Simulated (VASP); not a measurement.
# Pd (Fm-3m) in VASP: single point with PBE

Aim: the single point of Pd with PBE.

Program: VASP 6.6.1. These are calculated values, not measurements. Logs are shortened: lines on timing, memory, paths and dates and some standing lists are left out, and cuts for length are marked.

### Step 1. The cell of the first run

Symmetry: Fm-3m, No. 225, cubic system. The conventional cell has a = 3.893 Å, b = 3.893 Å, c = 3.893 Å, α = 90.00°, β = 90.00°, γ = 90.00°. Within 3.6 Å of Pd (site symmetry m-3m) lie 12 Pd at 2.75 Å.

### Step 2. Single point, PBE

Contents of POSCAR:

```
Pd
1.0
    0.0000000000      1.9465000000      1.9465000000
    1.9465000000      0.0000000000      1.9465000000
    1.9465000000      1.9465000000      0.0000000000
Pd
1
Direct
    0.0000000000      0.0000000000      0.0000000000
```

Contents of INCAR.step1:

```
  PREC = Accurate
  ENCUT = 400
  EDIFF = 1E-6
  ISMEAR = 0
  SIGMA = 0.1
  LREAL = False
  LASPH = True
  NELM = 120
  ALGO = Normal
  ISIF = 2
  LWAVE = False
  LCHARG = True
  LMAXMIX = 4
  GGA = PE
  NBANDS = 11
  GGA_COMPAT = False
  NEDOS = 2001
  LORBIT = 11
```

Contents of KPOINTS.step1:

```
regular mesh
0
Gamma
  18 18 18
```

Contents of INCAR.step2:

```
  PREC = Accurate
  ENCUT = 400
  EDIFF = 1E-6
  ISMEAR = -5
  SIGMA = 0.1
  LREAL = False
  LASPH = True
  NELM = 120
  ALGO = Normal
  ISIF = 2
  LWAVE = False
  LCHARG = False
  LMAXMIX = 4
  GGA = PE
  LORBIT = 11
  NEDOS = 1001
  ICHARG = 11
  GGA_COMPAT = False
```

Contents of KPOINTS.step2:

```
regular mesh
0
Gamma
  27 27 27
```

Potentials or basis: VASP PAW PBE potentials, release 64 (Pd).

The run is started by

```sh
cat potpaw_PBE.64/Pd/POTCAR > POTCAR
cp INCAR.step1 INCAR
cp KPOINTS.step1 KPOINTS
mpirun -np 1 vasp_std > vasp.out
cp INCAR.step2 INCAR
cp KPOINTS.step2 KPOINTS
mpirun -np 1 vasp_std > vasp.out
```

OUTCAR:

```text
PREC = Accurate
   ENCUT = 400
   EDIFF = 1E-6
   ISMEAR = -5
   LREAL = False
   LASPH = True
   NELM = 120
   ISIF = 2
   GGA = PE
   LORBIT = 11
   ICHARG = 11

 ion  position               nearest neighbor table
   1  0.000  0.000  0.000-

  LATTYP: Found a face centered cubic cell.
 ALAT       =     3.8930000000

  Lattice vectors:

 A1 = (   0.0000000000,   1.9465000000,   1.9465000000)
 A2 = (   1.9465000000,   0.0000000000,   1.9465000000)
 A3 = (   1.9465000000,   1.9465000000,   0.0000000000)

Analysis of symmetry for initial positions (statically):
=====================================================================
 Subroutine PRICEL returns:
 Original cell was already a primitive cell.

 Routine SETGRP: Setting up the symmetry group for a
 face centered cubic supercell.

 Subroutine GETGRP returns: Found 48 space group operations
 (whereof 48 operations were pure point group operations)
 out of a pool of 48 trial point group operations.

The static configuration has the point symmetry O_h .

Analysis of symmetry for dynamics (positions and initial velocities):
=====================================================================
 Subroutine PRICEL returns:
 Original cell was already a primitive cell.

 Routine SETGRP: Setting up the symmetry group for a
 face centered cubic supercell.

 Subroutine GETGRP returns: Found 48 space group operations
 (whereof 48 operations were pure point group operations)
 out of a pool of 48 trial point group operations.

The dynamic configuration has the point symmetry O_h .

 Subroutine INISYM returns: Found 48 space group operations
 (whereof 48 operations are pure point group operations),
 and found     1 'primitive' translations

----------------------------------------------------------------------------------------

                                     Primitive cell

  volume of cell :      14.7500

  direct lattice vectors                    reciprocal lattice vectors
     0.000000000  1.946500000  1.946500000    -0.256871307  0.256871307  0.256871307
     1.946500000  0.000000000  1.946500000     0.256871307 -0.256871307  0.256871307
     1.946500000  1.946500000  0.000000000     0.256871307  0.256871307 -0.256871307

  length of vectors
     2.752766699  2.752766699  2.752766699     0.444914156  0.444914156  0.444914156

  position of ions in fractional coordinates (direct lattice)
     0.000000000  0.000000000  0.000000000

  ion indices of the primitive-cell ions
   primitive index   ion index
                 1           1

----------------------------------------------------------------------------------------

 KPOINTS: regular mesh

Automatic generation of k-mesh.
 Grid dimensions read from file:
 generate k-points for:   27   27   27

 Generating k-lattice:

  Cartesian coordinates                     Fractional coordinates (reciprocal lattice)
    -0.009513752  0.009513752  0.009513752     0.037037037  0.000000000  0.000000000
     0.009513752 -0.009513752  0.009513752     0.000000000  0.037037037  0.000000000
     0.009513752  0.009513752 -0.009513752     0.000000000  0.000000000  0.037037037

  Length of vectors
     0.016478302  0.016478302  0.016478302

  Shift w.r.t. Gamma in fractional coordinates (k-lattice)
     0.000000000  0.000000000  0.000000000

 TETIRR: Found   2653 inequivalent tetrahedra from   118098

 Subroutine IBZKPT returns following result:
 ===========================================

 Found    560 irreducible k-points:

 Following reciprocal coordinates:
            Coordinates               Weight
  0.000000  0.000000  0.000000      1.000000
  0.037037  0.000000  0.000000      8.000000
  0.074074  0.000000  0.000000      8.000000
  0.111111  0.000000  0.000000      8.000000
  0.148148  0.000000  0.000000      8.000000
  0.185185  0.000000  0.000000      8.000000
[... 16 lines left out ...]
  0.333333  0.037037  0.000000     24.000000
  0.370370  0.037037  0.000000     24.000000
 [... further k-points ...]
   k-points           NKPTS =    560   k-points in BZ     NKDIM =    560   number of bands    NBANDS=      9
   number of dos      NEDOS =   1001   number of ions     NIONS =      1
   total plane-waves  NPLWV =   5832
   dimension x,y,z NGX =    18 NGY =   18 NGZ =   18
   dimension x,y,z NGXF=    36 NGYF=   36 NGZF=   36
   ions per type =               1
   NGX,Y,Z   is equivalent  to a cutoff of  10.87, 10.87, 10.87 a.u.
   NGXF,Y,Z  is equivalent  to a cutoff of  21.74, 21.74, 21.74 a.u.
 SYSTEM =  unknown system
   PREC   = accura    normal or accurate (medium, high low for compatibility)
   ISTART =      0    job   : 0-new  1-cont  2-samecut
   ICHARG =     11    charge: 1-file 2-atom 10-const
   ISPIN  =      1    spin polarized calculation?
   LNONCOLLINEAR =      F non collinear calculations
   LSORBIT =      F    spin-orbit coupling
   LASPH  =      T    aspherical Exc in radial PAW
   ENCUT  =  400.0 eV  29.40 Ry    5.42 a.u.   4.49  4.49  4.49*2*pi/ulx,y,z
   NELM   =    120;   NELMIN=  2; NELMDL=  0     # of ELM steps
   EDIFF  = 0.1E-05   stopping-criterion for ELM
   LREAL  =      F    real-space projection
   EDIFFG = 0.1E-04   stopping-criterion for IOM
   NSW    =      0    number of steps for IOM
   IBRION =     -1    ionic relax: 0-MD 1-quasi-New 2-CG
   NFREE  =      0    steps in history (QN), initial steepest desc. (CG)
   ISIF   =      2    stress and relaxation
   ISYM   =      2    0-nonsym 1-usesym 2-fastsym
   POTIM  = 0.5000    time-step for ionic-motion
   TEBEG  =    0.0;   TEEND  =   0.0 temperature during run
   PSTRESS=    0.0 pullay stress
   NELECT =      10.0000    total number of electrons
   NUPDOWN=      -1.0000    fix difference up-down
   EMIN   =  10.00;   EMAX   =-10.00  energy-range for DOS
   EFERMI =   0.00;   METHOD = LEGACY
   ISMEAR =    -5;   SIGMA  =   0.10  broadening in eV -4-tet -1-fermi 0-gaus
   EFERMI_NEDOS =   21; number of points for ismear=-14 and -15
   IALGO  =     38    algorithm
   IMIX   =      4    mixing-type and parameters
     AMIX     =   0.40;   BMIX     =  1.00
     AMIX_MAG =   1.60;   BMIX_MAG =  1.00
  volume/ion in A,a.u.               =      14.75        99.54
  Fermi-wavevector in a.u.,A,eV,Ry     =   1.438171  2.717748 28.141404  2.068335
  Thomas-Fermi vector in A             =   2.557167
   LORBIT       =     11    0 simple, 1 ext, 2 COOP (PROOUT), +10 PAW based schemes
   GGA     = PE    functional components
   LHFCALC =     F    Hartree Fock is set to
   AEXX    =    0.0000 exact exchange contribution
   IVDW    =     0    specifies the selected vdW correction
   LEPSILON=     F    determine dielectric tensor
   LRPA    =     F    only Hartree local field effects (RPA)
 non-spin polarized calculation
 Fermi weights with tetrahedron method with Bloechl corrections
  energy-cutoff  :      400.00
  volume of cell :       14.75
 maximum number of plane-waves:       283
 NGX is ok and might be reduce to    18

 number of electron       9.9999996 magnetization

 Free energy of the ion-electron system (eV)
  ---------------------------------------------------
  ext. energy  EPLUGINS =         0.00000000
  ---------------------------------------------------
  free energy    TOTEN  =        -5.20465645 eV

  energy without entropy =       -5.20465645  energy(sigma->0) =       -5.20465645

 E-fermi :   9.7676     XC(G=0): -13.1851

 val. band max:        9.7833552335   @ k =   0.4815   0.1111   0.0000
 cond. band min:       9.5916998510   @ k =   0.4074   0.0000   0.0000
 fundamental gap:     -0.1916553825
 Fermi energy:         9.7675589333

 k-point     1 :       0.0000    0.0000    0.0000
  band No.  band energies     occupation
      1       2.6434      2.00000
      2       6.9434      2.00000
      3       6.9434      2.00000
      4       6.9434      2.00000
      5       8.5541      2.00000
      6       8.5541      2.00000
      7      26.9772      0.00000
      8      31.7547      0.00000
      9      31.7547      0.00000

 k-point     2 :       0.0370    0.0000    0.0000
  band No.  band energies     occupation
      1       2.6936      2.00000
      2       6.9252      2.00000
      3       6.9612      2.00000
      4       6.9612      2.00000
      5       8.5455      2.00000
      6       8.5455      2.00000
      7      27.0323      0.00000
      8      31.3907      0.00000
      9      31.8128      0.00000

 k-point     3 :       0.0741    0.0000    0.0000
  band No.  band energies     occupation
      1       2.8419      2.00000
      2       6.8743      2.00000
      3       7.0116      2.00000
      4       7.0116      2.00000
      5       8.5226      2.00000
      6       8.5226      2.00000
      7      27.1821      0.00000
      8      30.5168      0.00000
      9      31.9829      0.00000

 k-point     4 :       0.1111    0.0000    0.0000
  band No.  band energies     occupation
      1       3.0808      2.00000
      2       6.8030      2.00000
      3       7.0853      2.00000
      4       7.0853      2.00000
      5       8.4955      2.00000
      6       8.4955      2.00000
      7      27.3655      0.00000
      8      29.4552      0.00000
      9      32.2521      0.00000

 k-point     5 :       0.1481    0.0000    0.0000
  band No.  band energies     occupation
      1       3.3945      2.00000
      2       6.7331      2.00000
      3       7.1652      2.00000
      4       7.1652      2.00000
      5       8.4829      2.00000
      6       8.4829      2.00000
      7      27.3454      0.00000
      8      28.5116      0.00000
      9      32.5971      0.00000

 k-point     6 :       0.1852    0.0000    0.0000
  band No.  band energies     occupation
      1       3.7537      2.00000
      2       6.7011      2.00000
      3       7.2273      2.00000
      4       7.2273      2.00000
      5       8.5096      2.00000
      6       8.5096      2.00000
      7      26.5410      0.00000
      8      28.2226      0.00000
      9      32.9770      0.00000
[... 169 lines left out ...]
 k-point    21 :       0.2593    0.0370    0.0000
  band No.  band energies     occupation
      1       4.3463      2.00000
      2       6.8202      2.00000
      3       7.2476      2.00000
      4       7.2704      2.00000
      5       8.5929      2.00000
      6       8.8322      2.00000
      7      24.4564      0.00000
      8      28.0610      0.00000
      9      32.4020      0.00000

 k-point    22 :       0.2963    0.0370    0.0000
  band No.  band energies     occupation
      1       4.5438      2.00000
      2       7.1173      2.00000
      3       7.2264      2.00000
      4       7.2331      2.00000
      5       8.8175      2.00000
      6       9.0127      2.00000
      7      23.0930      0.00000
      8      27.7774      0.00000
      9      32.2241      0.00000

 k-point    23 :       0.3333    0.0370    0.0000
  band No.  band energies     occupation
      1       4.6211      2.00000
      2       7.0957      2.00000
      3       7.1612      2.00000
      4       7.6989      2.00000
      5       9.1006      2.00000
      6       9.2136      2.00000
      7      21.7210      0.00000
      8      27.4215      0.00000
      9      31.8752      0.00000

 k-point    24 :       0.3704    0.0370    0.0000
  band No.  band energies     occupation
      1       4.6215      2.00000
      2       7.0196      2.00000
      3       7.0896      2.00000
      4       8.3037      2.00000
      5       9.4097      2.00000
      6       9.4493      2.00102
      7      20.3826      0.00000
      8      27.0670      0.00000
      9      31.4702      0.00000

 [... further k-points ...]

------------------------ aborting loop because EDIFF is reached ----------------------------------------

  FORCE on cell =-STRESS in cart. coord.  units (eV):
  Direction    XX          YY          ZZ          XY          YZ          ZX
  --------------------------------------------------------------------------------------
  -------------------------------------------------------------------------------------
  Total        0.6183825      0.6183825      0.6183825      0.0000000     -0.0000000      0.0000000
  in kB       67.1698811     67.1698811     67.1698811      0.0000000     -0.0000000      0.0000000
  external PRESSURE =      67.1698811 kB  Pullay stress =       0.0000000 kB

 VOLUME and BASIS-vectors are now :
 -----------------------------------------------------------------------------
  energy-cutoff  :      400.00
  volume of cell :       14.75
      direct lattice vectors                 reciprocal lattice vectors
     0.000000000  1.946500000  1.946500000    -0.256871307  0.256871307  0.256871307
     1.946500000  0.000000000  1.946500000     0.256871307 -0.256871307  0.256871307
     1.946500000  1.946500000  0.000000000     0.256871307  0.256871307 -0.256871307

 POSITION                                       TOTAL-FORCE (eV/Angst)
 -----------------------------------------------------------------------------------
      0.00000      0.00000      0.00000         0.000000      0.000000      0.000000
 -----------------------------------------------------------------------------------
    total drift:                               -0.000000     -0.000000      0.000000

  FREE ENERGIE OF THE ION-ELECTRON SYSTEM (eV)
  ---------------------------------------------------
  free  energy   TOTEN  =        -5.2046564519 eV

  energy  without entropy=       -5.2046564519  energy(sigma->0) =       -5.20465645

 total charge

# of ion       s       p       d       tot
------------------------------------------
    1        0.489   0.476   8.477   9.442
```

Wall time 26 s (1 thread of Intel Xeon 8481C, shared host); peak memory 0.16 GiB.

Results:

- Valence electrons inside the program's atomic spheres: Pd 9.44
